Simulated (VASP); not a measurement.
A run of VASP 6.6.1 is set up as follows.

File POSCAR:

```
PtSe2
1.0
    3.7398150361      0.0000000000      0.0000000000
   -1.8699075181      3.2387748267      0.0000000000
    0.0000000000      0.0000000000     30.0620632936
Pt Se
1 2
Direct
    0.0000000000      0.0000000000      0.2993806484
    0.3333333333      0.6666666667      0.3425724777
    0.6666666667      0.3333333333      0.2561888190
```

File INCAR.step1:

```
  PREC = Accurate
  ENCUT = 520
  EDIFF = 1E-5
  ISMEAR = 0
  SIGMA = 0.01
  LREAL = False
  LASPH = True
  NELM = 60
  ALGO = Normal
  ISIF = 2
  LWAVE = True
  LDIPOL = True
  IDIPOL = 3
  DIPOL = 0.5 0.5 0.299
  GGA = PE
  NBANDS = 18
```

File INCAR.step2:

```
  PREC = Accurate
  ENCUT = 520
  EDIFF = 1E-6
  ISMEAR = 0
  SIGMA = 0.01
  LREAL = False
  LASPH = True
  NELM = 60
  ALGO = Normal
  ISIF = 2
  LWAVE = False
  LCHARG = True
  LDIPOL = True
  IDIPOL = 3
  DIPOL = 0.5 0.5 0.299
  GGA = PE
  LHFCALC = True
  HFSCREEN = 0.2079
  PRECFOCK = Normal
  LELF = True
  LVHAR = True
  LVACPOTAV = True
  ISTART = 1
  NBANDS = 18
```

The input KPOINTS:

```
regular mesh
0
Gamma
  6 6 1
```

Potentials or basis: VASP PAW PBE potentials, release 64 (Pt, Se).

The run is started by

```bash
$ cat potpaw_PBE.64/Pt/POTCAR potpaw_PBE.64/Se/POTCAR > POTCAR
$ cp INCAR.step1 INCAR
$ mpirun -np 1 vasp_std > vasp.out
$ cp INCAR.step2 INCAR
$ mpirun -np 1 vasp_std > vasp.out
```

(1) Predict the band gap on the k mesh.

(2) Predict the ionisation potential of the upper face.

## Answers

(1) 2.24 eV (least direct gap 2.37 eV).

(2) 6.23 eV.

Caveat: the cell differs from its parent crystal (strain +1.0%); spin-orbit coupling is left out, which moves the levels of the heavy elements.

The HSE06 single point behind this (3 atoms in its input) needed 62 min of wall time on one MPI rank of Intel Xeon 8259CL. The host was shared, so the time is rough.
